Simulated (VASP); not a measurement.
# MnW3Se8 (Pmm2) in VASP: single point with PBEsol

Aim: the single point of MnW3Se8 with PBEsol.

Program: VASP 6.6.1. These are calculated values, not measurements. Logs are shortened: lines on timing, memory, paths and dates and some standing lists are left out, and cuts for length are marked.

## Step 1: The cell of the first run

The structure is orthorhombic, space group Pmm2 (No. 25). Conventional cell: a = 3.290 Å, b = 12.970 Å, c = 5.698 Å, α = 90.00°, β = 90.00°, γ = 90.00°. Mn (site symmetry mm2) has 6 Se at 2.52 to 2.63 Å and 2 W at 3.10 Å and 2 Mn at 3.29 Å within 3.3 Å. Within 3.3 Å of W (site symmetry mm2) lie 6 Se at 2.50 to 2.52 Å and 2 Mn at 3.10 Å and 2 W at 3.29 Å. W (site symmetry mm2) has 6 Se at 2.53 Å and 6 W at 3.29 Å within 3.3 Å. Within 3.3 Å of W (site symmetry mm2) lie 6 Se at 2.53 Å and 6 W at 3.29 Å. Within 3.4 Å of Se (site symmetry m) lie 3 W at 2.53 Å and 7 Se at 3.29 to 3.33 Å. Se (site symmetry m) has 3 W at 2.53 Å and 7 Se at 3.29 to 3.34 Å within 3.4 Å. Se (site symmetry m) has 1 W at 2.50 Å and 2 Mn at 2.52 Å and 10 Se at 3.25 to 3.64 Å within 3.7 Å. Se (site symmetry m) has 2 W at 2.52 Å and 1 Mn at 2.63 Å and 7 Se at 3.25 to 3.33 Å within 3.4 Å.

## Step 2: Single point, PBEsol

File INCAR:

```
SYSTEM = MnW3Se8
PREC = Accurate ; ENCUT = 500
EDIFF = 1E-6 ; ISMEAR = 0
SIGMA = 0.05 ; LREAL = .FALSE.
LASPH = .TRUE. ; NELM = 120
ALGO = Normal ; ISIF = 2
LWAVE = .FALSE. ; LCHARG = .FALSE.
GGA = PS ; NBANDS = 121
GGA_COMPAT = .FALSE.
```

File KPOINTS:

```
regular mesh
0
G
  3 3 2
  0 0 0
```

File POSCAR:

```
MnW3Se8
1.0
    6.5799969000      0.0000000000      0.0000000000
   -3.2899985000      5.6984445000      0.0000000000
    0.0000000000      0.0000000000     12.9700000000
Mn W Se
2 6 16
Direct
    0.1932448651      0.3466224326      0.2500000000
    0.1932448651      0.8466224326      0.2500000000
    0.6541781583      0.3270890792      0.2500000000
    0.6541781583      0.8270890792      0.2500000000
    0.3310790196      0.1655395098      0.7500000000
    0.3310790196      0.6655395098      0.7500000000
    0.8303315974      0.1651657987      0.7500000000
    0.8303315974      0.6651657987      0.7500000000
    0.1639313178      0.3319656589      0.6217238472
    0.1639313178      0.8319656589      0.6217238472
    0.6642947842      0.3321473921      0.6213850818
    0.6642947842      0.8321473921      0.6213850818
    0.3375068795      0.1687534397      0.1168725138
    0.3375068795      0.6687534397      0.1168725138
    0.8298501983      0.1649250991      0.1244038377
    0.8298501983      0.6649250991      0.1244038377
    0.1639313178      0.3319656589      0.8782761528
    0.1639313178      0.8319656589      0.8782761528
    0.6642947842      0.3321473921      0.8786149182
    0.6642947842      0.8321473921      0.8786149182
    0.3375068795      0.1687534397      0.3831274862
    0.3375068795      0.6687534397      0.3831274862
    0.8298501983      0.1649250991      0.3755961623
    0.8298501983      0.6649250991      0.3755961623
```

Potentials or basis: VASP PAW PBE potentials, release 64 (Mn_pv, W_sv, Se).

On the command line:

```sh
cat potpaw_PBE.64/Mn_pv/POTCAR potpaw_PBE.64/W_sv/POTCAR potpaw_PBE.64/Se/POTCAR > POTCAR
mpirun -np 1 vasp_std > vasp.out
```

OUTCAR:

```text
SYSTEM = MnW3Se8
   PREC = Accurate
   ENCUT = 500
   EDIFF = 1E-6
   ISMEAR = 0
   LREAL = .FALSE.
   LASPH = .TRUE.
   NELM = 120
   ISIF = 2
   GGA = PS

 ion  position               nearest neighbor table
   1  0.193  0.347  0.250-  14 2.52  22 2.52  21 2.52  13 2.52  15 2.63  23 2.63   4 3.10   3 3.10

   2  0.193  0.847  0.250-  13 2.52  21 2.52  14 2.52  22 2.52  16 2.63  24 2.63   3 3.10   4 3.10

   3  0.654  0.327  0.250-  13 2.50  21 2.50  16 2.52  24 2.52  23 2.52  15 2.52   2 3.10   1 3.10
                             4 3.29   4 3.29
   4  0.654  0.827  0.250-  14 2.50  22 2.50  15 2.52  23 2.52  16 2.52  24 2.52   1 3.10   2 3.10
                             3 3.29   3 3.29
   5  0.331  0.166  0.750-  10 2.53  18 2.53  17 2.53   9 2.53  11 2.53  19 2.53   8 3.29   7 3.29
                             6 3.29   6 3.29   8 3.29   7 3.29
   6  0.331  0.666  0.750-   9 2.53  17 2.53  10 2.53  18 2.53  12 2.53  20 2.53   7 3.29   8 3.29
                             5 3.29   5 3.29   7 3.29   8 3.29
   7  0.830  0.165  0.750-   9 2.53  17 2.53  12 2.53  20 2.53  19 2.53  11 2.53   6 3.29   5 3.29
                             8 3.29   8 3.29   6 3.29   5 3.29
   8  0.830  0.665  0.750-  10 2.53  18 2.53  11 2.53  19 2.53  12 2.53  20 2.53   5 3.29   6 3.29
                             7 3.29   7 3.29   5 3.29   6 3.29
   9  0.164  0.332  0.622-   6 2.53   5 2.53   7 2.53
  10  0.164  0.832  0.622-   5 2.53   6 2.53   8 2.53
  11  0.664  0.332  0.621-   8 2.53   7 2.53   5 2.53
  12  0.664  0.832  0.621-   7 2.53   8 2.53   6 2.53
  13  0.338  0.169  0.117-   3 2.50   2 2.52   1 2.52
  14  0.338  0.669  0.117-   4 2.50   1 2.52   2 2.52
[... 8 lines left out ...]
  23  0.830  0.165  0.376-   4 2.52   3 2.52   1 2.63
  24  0.830  0.665  0.376-   3 2.52   4 2.52   2 2.63

  LATTYP: Found a hexagonal cell.
 ALAT       =     6.5799969000
 C/A-ratio  =     1.9711255487

  Lattice vectors:

 A1 = (   6.5799969000,   0.0000000000,   0.0000000000)
 A2 = (  -3.2899985000,   5.6984445000,   0.0000000000)
 A3 = (   0.0000000000,   0.0000000000,  12.9700000000)

Analysis of symmetry for initial positions (statically):
=====================================================================
 Subroutine PRICEL returns following result:

  Warning from LATTYP: Monoclinic adjustment (A1->A3, A2->A1, A3->A2)!
  LATTYP: Found a simple orthorhombic cell.
 ALAT       =     3.2899984745
 B/A-ratio  =     1.7320507902
 C/A-ratio  =     3.9422510680

  Lattice vectors:

 A1 = (   1.6449992500,  -2.8492222500,   0.0000000000)
 A2 = (   4.9349976500,   2.8492222500,   0.0000000000)
 A3 = (   0.0000000000,   0.0000000000,  12.9700000000)

   2 primitive cells build up your supercell.

 Routine SETGRP: Setting up the symmetry group for a
 hexagonal supercell.

 Subroutine GETGRP returns: Found  4 space group operations
 (whereof  2 operations were pure point group operations)
 out of a pool of 24 trial point group operations.

The static configuration has the point symmetry C_1h.
 The point group associated with its full space group is C_2v.

Analysis of symmetry for dynamics (positions and initial velocities):
=====================================================================
 Subroutine PRICEL returns following result:

  Warning from LATTYP: Monoclinic adjustment (A1->A3, A2->A1, A3->A2)!
  LATTYP: Found a simple orthorhombic cell.
 ALAT       =     3.2899984745
 B/A-ratio  =     1.7320507902
 C/A-ratio  =     3.9422510680

  Lattice vectors:

 A1 = (   1.6449992500,  -2.8492222500,   0.0000000000)
 A2 = (   4.9349976500,   2.8492222500,   0.0000000000)
 A3 = (   0.0000000000,   0.0000000000,  12.9700000000)

   2 primitive cells build up your supercell.

 Routine SETGRP: Setting up the symmetry group for a
 hexagonal supercell.

 Subroutine GETGRP returns: Found  4 space group operations
 (whereof  2 operations were pure point group operations)
 out of a pool of 24 trial point group operations.

The dynamic configuration has the point symmetry C_1h.
 The point group associated with its full space group is C_2v.

 Subroutine INISYM returns: Found  4 space group operations
 (whereof  2 operations are pure point group operations),
 and found     2 'primitive' translations

[... 38 lines left out ...]
                 9          17
                10          19
                11          21
                12          23

----------------------------------------------------------------------------------------

 KPOINTS: regular mesh

Automatic generation of k-mesh.
 Grid dimensions read from file:
 generate k-points for:    3    3    2

 Generating k-lattice:

  Cartesian coordinates                     Fractional coordinates (reciprocal lattice)
     0.050658585  0.029247748  0.000000000     0.333333333  0.000000000  0.000000000
     0.000000000  0.058495495  0.000000000     0.000000000  0.333333333  0.000000000
     0.000000000  0.000000000  0.038550501     0.000000000  0.000000000  0.500000000

  Length of vectors
     0.058495496  0.058495495  0.038550501

  Shift w.r.t. Gamma in fractional coordinates (k-lattice)
     0.000000000  0.000000000  0.000000000

 Subroutine IBZKPT returns following result:
 ===========================================

 Found      8 irreducible k-points:

 Following reciprocal coordinates:
            Coordinates               Weight
  0.000000  0.000000  0.000000      1.000000
  0.333333  0.000000  0.000000      2.000000
  0.000000  0.333333  0.000000      4.000000
  0.333333  0.333333  0.000000      2.000000
  0.000000  0.000000  0.500000      1.000000
  0.333333  0.000000  0.500000      2.000000
  0.000000  0.333333  0.500000      4.000000
  0.333333  0.333333  0.500000      2.000000
   k-points           NKPTS =      8   k-points in BZ     NKDIM =      8   number of bands    NBANDS=    121
   number of dos      NEDOS =    301   number of ions     NIONS =     24
   total plane-waves  NPLWV = 221184
   dimension x,y,z NGX =    48 NGY =   48 NGZ =   96
   dimension x,y,z NGXF=    96 NGYF=   96 NGZF=  192
   ions per type =               2   6  16
   NGX,Y,Z   is equivalent  to a cutoff of  12.13, 12.13, 12.31 a.u.
   NGXF,Y,Z  is equivalent  to a cutoff of  24.25, 24.25, 24.61 a.u.
 SYSTEM =  MnW3Se8
   PREC   = accura    normal or accurate (medium, high low for compatibility)
   ISTART =      0    job   : 0-new  1-cont  2-samecut
   ICHARG =      2    charge: 1-file 2-atom 10-const
   ISPIN  =      1    spin polarized calculation?
   LNONCOLLINEAR =      F non collinear calculations
   LSORBIT =      F    spin-orbit coupling
   LASPH  =      T    aspherical Exc in radial PAW
   ENCUT  =  500.0 eV  36.75 Ry    6.06 a.u.  12.00 12.00 23.65*2*pi/ulx,y,z
   NELM   =    120;   NELMIN=  2; NELMDL= -5     # of ELM steps
   EDIFF  = 0.1E-05   stopping-criterion for ELM
   LREAL  =      F    real-space projection
   EDIFFG = 0.1E-04   stopping-criterion for IOM
   NSW    =      0    number of steps for IOM
   IBRION =     -1    ionic relax: 0-MD 1-quasi-New 2-CG
   NFREE  =      0    steps in history (QN), initial steepest desc. (CG)
   ISIF   =      2    stress and relaxation
   ISYM   =      2    0-nonsym 1-usesym 2-fastsym
   POTIM  = 0.5000    time-step for ionic-motion
   TEBEG  =    0.0;   TEEND  =   0.0 temperature during run
   PSTRESS=    0.0 pullay stress
   NELECT =     206.0000    total number of electrons
   NUPDOWN=      -1.0000    fix difference up-down
   EMIN   =  10.00;   EMAX   =-10.00  energy-range for DOS
   EFERMI =   0.00;   METHOD = LEGACY
   ISMEAR =     0;   SIGMA  =   0.05  broadening in eV -4-tet -1-fermi 0-gaus
   EFERMI_NEDOS =   21; number of points for ismear=-14 and -15
   IALGO  =     38    algorithm
   IMIX   =      4    mixing-type and parameters
     AMIX     =   0.40;   BMIX     =  1.00
     AMIX_MAG =   1.60;   BMIX_MAG =  1.00
  volume/ion in A,a.u.               =      20.26       136.74
  Fermi-wavevector in a.u.,A,eV,Ry     =   1.229485  2.323390 20.567021  1.511633
  Thomas-Fermi vector in A             =   2.364370
   LORBIT       =      0    0 simple, 1 ext, 2 COOP (PROOUT), +10 PAW based schemes
   GGA     = PS    functional components
   LHFCALC =     F    Hartree Fock is set to
   AEXX    =    0.0000 exact exchange contribution
   IVDW    =     0    specifies the selected vdW correction
   LEPSILON=     F    determine dielectric tensor
   LRPA    =     F    only Hartree local field effects (RPA)
 non-spin polarized calculation
 Gauss-broadening in eV      SIGMA  =   0.05
  energy-cutoff  :      500.00
  volume of cell :      486.32
 maximum number of plane-waves:     12396
 NGX is ok and might be reduce to    48
   NGX = 23   NGY = 23   NGZ = 47

 number of electron     206.0000007 magnetization

 Free energy of the ion-electron system (eV)
  ---------------------------------------------------
  ext. energy  EPLUGINS =         0.00000000
  ---------------------------------------------------
  free energy    TOTEN  =      -174.66237013 eV

  energy without entropy =     -174.63143665  energy(sigma->0) =     -174.64690339

 E-fermi :   6.2580     XC(G=0): -10.7946

 val. band max:        6.2479422857   @ k =   0.3333   0.0000   0.5000
 cond. band min:       6.2589904169   @ k =   0.3333   0.3333   0.5000
 fundamental gap:      0.0110481312
 Fermi energy:         6.2580461937

 k-point     1 :       0.0000    0.0000    0.0000
  band No.  band energies     occupation
      1     -68.7748      2.00000
      2     -68.7697      2.00000
      3     -68.4828      2.00000
      4     -68.4729      2.00000
      5     -68.4723      2.00000
      6     -68.4718      2.00000
[... 933 lines left out ...]
    114       7.3538      0.00000
    115       7.3695      0.00000
 [bands above 115 left out]

------------------------ aborting loop because EDIFF is reached ----------------------------------------

  FORCE on cell =-STRESS in cart. coord.  units (eV):
  Direction    XX          YY          ZZ          XY          YZ          ZX
  --------------------------------------------------------------------------------------
  -------------------------------------------------------------------------------------
  Total      -11.2430803     -8.9310600    -10.7136810     -2.0022684      0.0000000      0.0000000
  in kB      -37.0402499    -29.4233150    -35.2961475     -6.5964593      0.0000000      0.0000000
  external PRESSURE =     -33.9199041 kB  Pullay stress =       0.0000000 kB

 VOLUME and BASIS-vectors are now :
 -----------------------------------------------------------------------------
  energy-cutoff  :      500.00
  volume of cell :      486.32
      direct lattice vectors                 reciprocal lattice vectors
     6.579996900  0.000000000  0.000000000     0.151975755  0.087743244  0.000000000
    -3.289998500  5.698444500  0.000000000     0.000000000  0.175486486  0.000000000
     0.000000000  0.000000000 12.970000000     0.000000000  0.000000000  0.077101002

 POSITION                                       TOTAL-FORCE (eV/Angst)
 -----------------------------------------------------------------------------------
      0.13116      1.97521      3.24250        -0.453109     -0.261603      0.000000
     -1.51384      4.82443      3.24250        -0.453109     -0.261603      0.000000
      3.22837      1.86390      3.24250         0.112274      0.064822     -0.000000
      1.58337      4.71312      3.24250         0.112274      0.064822     -0.000000
      1.63387      0.94332      9.72750         0.000283      0.000163      0.000000
     -0.01113      3.79254      9.72750         0.000283      0.000163      0.000000
[... 16 lines left out ...]
      4.91781      0.93982      4.87148         0.790550      0.456424     -0.503443
      3.27281      3.78904      4.87148         0.790550      0.456424     -0.503443
 -----------------------------------------------------------------------------------
    total drift:                               -0.001789     -0.001028      0.000002

  FREE ENERGIE OF THE ION-ELECTRON SYSTEM (eV)
  ---------------------------------------------------
  free  energy   TOTEN  =      -174.6623701327 eV

  energy  without entropy=     -174.6314366513  energy(sigma->0) =     -174.64690339
```

Run time: 34 min. Hardware: 1 thread of Intel Xeon 8259CL, shared host; peak memory 0.73 GiB.

Results:

| Item | Value |
| --- | --- |
| Free energy | -174.6624 eV |
| Pressure | -3.4 GPa |
| Largest force | 1.540 eV/Å |
| Band gap on the k mesh | zero (bands 103 and 104 overlap by 0.03 eV) |

Forces in eV/Å, atoms in the order of the input:
```
Mn  -0.453 -0.262  0.000
Mn  -0.453 -0.262  0.000
W    0.112  0.065  0.000
W    0.112  0.065  0.000
W    0.000  0.000  0.000
W    0.000  0.000  0.000
W    0.009  0.005  0.000
W    0.009  0.005  0.000
Se   0.013  0.008 -0.086
Se   0.013  0.008 -0.086
Se  -0.014 -0.008 -0.084
Se  -0.014 -0.008 -0.084
Se  -0.624 -0.360  1.361
Se  -0.624 -0.360  1.361
Se   0.791  0.456  0.503
Se   0.791  0.456  0.503
Se   0.013  0.008  0.086
Se   0.013  0.008  0.086
Se  -0.014 -0.008  0.084
Se  -0.014 -0.008  0.084
Se  -0.624 -0.360 -1.361
Se  -0.624 -0.360 -1.361
Se   0.791  0.456 -0.503
Se   0.791  0.456 -0.503
```

Stress tensor (GPa, compression positive):
```
-3.70 -0.66  0.00
-0.66 -2.94  0.00
 0.00  0.00 -3.53
```

Caveat: the k points lie up to 0.37 Å⁻¹ apart; the PAW data sets were made with another functional, which shifts forces and pressure a little; spin-orbit coupling is left out, which moves the levels of the heavy elements; this functional lacks dispersion, which binds layers or chains, so the pressure and a relaxed spacing across them are unreliable; the run has no spin polarisation; semilocal functionals often make such compounds metallic where correlation or magnetic order opens a gap, which also shifts bond lengths. With open d or f shells a metallic result of PBEsol can be an artefact of self-interaction; +U or a hybrid may open a gap.
